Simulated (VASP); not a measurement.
# ZnS (P6_3mc) in VASP: single point with PBEsol

Aim: the single point of ZnS with PBEsol.

Program: VASP 6.6.1. These are calculated values, not measurements. Logs are shortened: lines on timing, memory, paths and dates and some standing lists are left out, and cuts for length are marked.

## 1. The cell of the first run

Symmetry: P6_3mc, No. 186, hexagonal system. Conventional cell: a = 3.823 Å, b = 3.823 Å, c = 12.520 Å, α = 90.00°, β = 90.00°, γ = 120.00°. Within 3.1 Å of Zn (site symmetry 3m) lie 4 S at 2.34 to 2.35 Å. Zn (site symmetry 3m) has 4 S at 2.34 to 2.35 Å within 3.1 Å. Within 3.1 Å of S (site symmetry 3m) lie 4 Zn at 2.34 to 2.35 Å. S (site symmetry 3m) has 4 Zn at 2.34 to 2.35 Å within 3.1 Å.

## 2. Single point, PBEsol

File INCAR:

```
PREC = Accurate
ENCUT = 500
EDIFF = 1E-6
ISMEAR = 0
SIGMA = 0.01
LREAL = False
LASPH = True
NELM = 120
ALGO = Normal
ISIF = 2
LWAVE = False
LCHARG = True
GGA = PS
LELF = True
LVHAR = True
NBANDS = 46
GGA_COMPAT = False
```

File KPOINTS:

```
Automatic mesh
0
Gamma
  3 3 1
```

File POSCAR:

```
ZnS
1.0
    3.8227000000      0.0000000000      0.0000000000
   -1.9113500000      3.3105553100      0.0000000000
    0.0000000000      0.0000000000     12.5200000000
Zn S
4 4
Direct
    0.0000000000      0.0000000000      0.0000000000
    0.0000000000      0.0000000000      0.5000000000
    0.3333333328      0.6666666657      0.2500000000
    0.6666666672      0.3333333343      0.7500000000
    0.0000000000      0.0000000000      0.1875000000
    0.0000000000      0.0000000000      0.6875000000
    0.3333333328      0.6666666657      0.4375000000
    0.6666666672      0.3333333343      0.9375000000
```

Potentials or basis: VASP PAW PBE potentials, release 64 (Zn, S).

The run is started by

```console
> cat potpaw_PBE.64/Zn/POTCAR potpaw_PBE.64/S/POTCAR > POTCAR
> mpirun -np 1 vasp_std > vasp.out
```

OUTCAR:

```text
PREC = Accurate
   ENCUT = 500
   EDIFF = 1E-6
   ISMEAR = 0
   LREAL = False
   LASPH = True
   NELM = 120
   ISIF = 2
   GGA = PS

 ion  position               nearest neighbor table
   1  0.000  0.000  0.000-   8 2.34   8 2.34   8 2.34   5 2.35
   2  0.000  0.000  0.500-   7 2.34   7 2.34   7 2.34   6 2.35
   3  0.333  0.667  0.250-   5 2.34   5 2.34   5 2.34   7 2.35
   4  0.667  0.333  0.750-   6 2.34   6 2.34   6 2.34   8 2.35
   5  0.000  0.000  0.188-   3 2.34   3 2.34   3 2.34   1 2.35
   6  0.000  0.000  0.688-   4 2.34   4 2.34   4 2.34   2 2.35
   7  0.333  0.667  0.438-   2 2.34   2 2.34   2 2.34   3 2.35
   8  0.667  0.333  0.938-   1 2.34   1 2.34   1 2.34   4 2.35

  LATTYP: Found a hexagonal cell.
 ALAT       =     3.8227000000
 C/A-ratio  =     3.2751719988

  Lattice vectors:

 A1 = (   3.8227000000,   0.0000000000,   0.0000000000)
 A2 = (  -1.9113500000,   3.3105553100,   0.0000000000)
 A3 = (   0.0000000000,   0.0000000000,  12.5200000000)

Analysis of symmetry for initial positions (statically):
=====================================================================
 Subroutine PRICEL returns:
 Original cell was already a primitive cell.

 Routine SETGRP: Setting up the symmetry group for a
 hexagonal supercell.

 Subroutine GETGRP returns: Found 12 space group operations
 (whereof  6 operations were pure point group operations)
 out of a pool of 24 trial point group operations.

The static configuration has the point symmetry C_3v.
 The point group associated with its full space group is C_6v.

Analysis of symmetry for dynamics (positions and initial velocities):
=====================================================================
 Subroutine PRICEL returns:
 Original cell was already a primitive cell.

 Routine SETGRP: Setting up the symmetry group for a
 hexagonal supercell.

 Subroutine GETGRP returns: Found 12 space group operations
 (whereof  6 operations were pure point group operations)
 out of a pool of 24 trial point group operations.

The dynamic configuration has the point symmetry C_3v.
 The point group associated with its full space group is C_6v.

 Subroutine INISYM returns: Found 12 space group operations
 (whereof  6 operations are pure point group operations),
 and found     1 'primitive' translations

[... 85 lines left out ...]
   LREAL  =      F    real-space projection
   EDIFFG = 0.1E-04   stopping-criterion for IOM
   NSW    =      0    number of steps for IOM
   IBRION =     -1    ionic relax: 0-MD 1-quasi-New 2-CG
   NFREE  =      0    steps in history (QN), initial steepest desc. (CG)
   ISIF   =      2    stress and relaxation
   ISYM   =      2    0-nonsym 1-usesym 2-fastsym
   POTIM  = 0.5000    time-step for ionic-motion
   TEBEG  =    0.0;   TEEND  =   0.0 temperature during run
   PSTRESS=    0.0 pullay stress
   NELECT =      72.0000    total number of electrons
   NUPDOWN=      -1.0000    fix difference up-down
   EMIN   =  10.00;   EMAX   =-10.00  energy-range for DOS
   EFERMI =   0.00;   METHOD = LEGACY
   ISMEAR =     0;   SIGMA  =   0.01  broadening in eV -4-tet -1-fermi 0-gaus
   EFERMI_NEDOS =   21; number of points for ismear=-14 and -15
   IALGO  =     38    algorithm
   IMIX   =      4    mixing-type and parameters
     AMIX     =   0.40;   BMIX     =  1.00
     AMIX_MAG =   1.60;   BMIX_MAG =  1.00
  volume/ion in A,a.u.               =      19.81       133.65
  Fermi-wavevector in a.u.,A,eV,Ry     =   1.258618  2.378443 21.553244  1.584119
  Thomas-Fermi vector in A             =   2.392218
   LORBIT       =      0    0 simple, 1 ext, 2 COOP (PROOUT), +10 PAW based schemes
   GGA     = PS    functional components
   LHFCALC =     F    Hartree Fock is set to
   AEXX    =    0.0000 exact exchange contribution
   IVDW    =     0    specifies the selected vdW correction
   LEPSILON=     F    determine dielectric tensor
   LRPA    =     F    only Hartree local field effects (RPA)
 non-spin polarized calculation
 Gauss-broadening in eV      SIGMA  =   0.01
  energy-cutoff  :      500.00
  volume of cell :      158.44
 maximum number of plane-waves:      4041
 NGX is ok and might be reduce to    28

 number of electron      71.9999983 magnetization

 Free energy of the ion-electron system (eV)
  ---------------------------------------------------
  ext. energy  EPLUGINS =         0.00000000
  ---------------------------------------------------
  free energy    TOTEN  =       -29.82904577 eV

  energy without entropy =      -29.82904577  energy(sigma->0) =      -29.82904577

 E-fermi :   2.1235     XC(G=0):  -9.8087

 val. band max:        2.0361764355   @ k =   0.0000   0.0000   0.0000
 cond. band min:       4.0105685288   @ k =   0.0000   0.0000   0.0000
 fundamental gap:      1.9743920933
 Fermi energy:         2.1235021457

 k-point     1 :       0.0000    0.0000    0.0000
  band No.  band energies     occupation
      1     -11.1042      2.00000
      2     -10.6794      2.00000
      3     -10.6706      2.00000
      4     -10.1606      2.00000
      5      -4.3686      2.00000
      6      -4.3615      2.00000
[... 136 lines left out ...]
     45       9.2829      0.00000
     46       9.9172      0.00000

------------------------ aborting loop because EDIFF is reached ----------------------------------------

  FORCE on cell =-STRESS in cart. coord.  units (eV):
  Direction    XX          YY          ZZ          XY          YZ          ZX
  --------------------------------------------------------------------------------------
  -------------------------------------------------------------------------------------
  Total       -0.8408828     -0.8408828     -2.5841912      0.0000000      0.0000000     -0.0000000
  in kB       -8.5029701     -8.5029701    -26.1312288      0.0000000      0.0000000     -0.0000000
  external PRESSURE =     -14.3790563 kB  Pullay stress =       0.0000000 kB

 VOLUME and BASIS-vectors are now :
 -----------------------------------------------------------------------------
  energy-cutoff  :      500.00
  volume of cell :      158.44
      direct lattice vectors                 reciprocal lattice vectors
     3.822700000  0.000000000  0.000000000     0.261595208  0.151032064  0.000000000
    -1.911350000  3.310555310  0.000000000     0.000000000  0.302064127  0.000000000
     0.000000000  0.000000000 12.520000000     0.000000000  0.000000000  0.079872204

 POSITION                                       TOTAL-FORCE (eV/Angst)
 -----------------------------------------------------------------------------------
      0.00000      0.00000      0.00000        -0.000000     -0.000000      0.077180
      0.00000      0.00000      6.26000        -0.000000     -0.000000      0.077180
     -0.00000      2.20704      3.13000         0.000000     -0.000000      0.054199
      1.91135      1.10352      9.39000        -0.000000      0.000000      0.054199
      0.00000      0.00000      2.34750         0.000000     -0.000000     -0.101029
      0.00000      0.00000      8.60750        -0.000000      0.000000     -0.101029
     -0.00000      2.20704      5.47750         0.000000     -0.000000     -0.030350
      1.91135      1.10352     11.73750        -0.000000     -0.000000     -0.030350
 -----------------------------------------------------------------------------------
    total drift:                               -0.000001     -0.000002     -0.001198

  FREE ENERGIE OF THE ION-ELECTRON SYSTEM (eV)
  ---------------------------------------------------
  free  energy   TOTEN  =       -29.8290457683 eV

  energy  without entropy=      -29.8290457683  energy(sigma->0) =      -29.82904577
```

OSZICAR:

```text
N       E                     dE             d eps       ncg     rms          rms(c)
DAV:   1     0.579580310966E+03    0.57958E+03   -0.32346E+04   276   0.183E+03
DAV:   2     0.491955793934E+02   -0.53038E+03   -0.50922E+03   276   0.432E+02
DAV:   3    -0.280501982767E+02   -0.77246E+02   -0.76122E+02   310   0.151E+02
DAV:   4    -0.315132397868E+02   -0.34630E+01   -0.34528E+01   330   0.325E+01
DAV:   5    -0.315653333482E+02   -0.52094E-01   -0.52043E-01   336   0.407E+00    0.130E+01
DAV:   6    -0.298069759899E+02    0.17584E+01   -0.41048E+00   396   0.452E+01    0.101E+01
DAV:   7    -0.298824019997E+02   -0.75426E-01   -0.42470E+00   312   0.816E+00    0.416E+00
DAV:   8    -0.298323019879E+02    0.50100E-01   -0.19361E-01   348   0.395E+00    0.109E+00
DAV:   9    -0.298286356771E+02    0.36663E-02   -0.60604E-02   346   0.253E+00    0.308E-01
DAV:  10    -0.298286997657E+02   -0.64089E-04   -0.33032E-03   352   0.694E-01    0.210E-01
DAV:  11    -0.298290652580E+02   -0.36549E-03   -0.12061E-03   356   0.443E-01    0.750E-02
DAV:  12    -0.298290368905E+02    0.28367E-04   -0.41275E-04   352   0.436E-01    0.234E-02
DAV:  13    -0.298290412741E+02   -0.43835E-05   -0.78235E-05   356   0.826E-02    0.161E-02
DAV:  14    -0.298290450207E+02   -0.37466E-05   -0.14691E-05   306   0.405E-02    0.699E-03
DAV:  15    -0.298290457683E+02   -0.74760E-06   -0.32276E-06   258   0.182E-02
   1 F= -.29829046E+02 E0= -.29829046E+02  d E =-.954312E-36
```

Run time: 37 s. Hardware: 1 thread of Intel Xeon 8259CL, shared host; peak memory 0.25 GiB.

What came out:

```
Free energy            : -29.8290 eV
Pressure               : -1.4 GPa
Largest force          : 0.101 eV/Å
Band gap on the k mesh : 1.97 eV
```

Forces in eV/Å, atoms in the order of the input:
```
Zn   0.000  0.000  0.077
Zn   0.000  0.000  0.077
Zn   0.000  0.000  0.054
Zn   0.000  0.000  0.054
S    0.000  0.000 -0.101
S    0.000  0.000 -0.101
S    0.000  0.000 -0.030
S    0.000  0.000 -0.030
```

Stress tensor (GPa, compression positive):
```
-0.85  0.00  0.00
 0.00 -0.85  0.00
 0.00  0.00 -2.61
```

Caveat: the k points lie up to 0.63 Å⁻¹ apart; the PAW data sets were made with another functional, which shifts forces and pressure a little. As with any semilocal functional, this PBEsol gap is likely too small.
